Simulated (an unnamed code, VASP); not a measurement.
## Two plane-wave programs on Mo

```
Mo
1.0
    -1.84547    1.84525    1.27649
     1.84525   -1.84547    1.27649
     3.04429    3.04429   -1.27691
Mo
2
Direct
  0.99995 0.00005 0.00000
  0.75005 0.24995 0.50000
```

Alike in both runs: task single point; functional PBEsol; k mesh 15 × 15 × 8; occupations fermi-dirac, width 0.1 eV; no spin polarisation.

|  | VASP | unnamed code |
| --- | --- | --- |
| version | VASP 6.6.1 | unnamed code |
| potentials or method | VASP PAW PBE potentials, release 64 (Mo_sv) | plane waves (420 eV) with PAW, scalar-relativistic |
| plane-wave cutoff (eV) | 520 | 420 |
| valence electrons in the cell | 28 | 28 |

|  | VASP | unnamed code | unnamed code less VASP |
| --- | --- | --- | --- |
| pressure (GPa) | 26.6 | 25.9 | -0.78 |
| traceless stress, the component that is largest in VASP (GPa) | 1.20 | 1.12 | -0.079 |

VASP's potentials were made for PBE, not for PBEsol, and the unnamed code warns of the same on its side.

Time and hardware:

- unnamed code: 8.8 s of wall time on 2 threads of an Intel Xeon Platinum 8259CL (Skylake/Cascade Lake).

Each time is that of a single run on a shared host, so it is rough. A run may also have computed things that aren't shown. The unnamed code was a development build. These times show the scale of the cost.
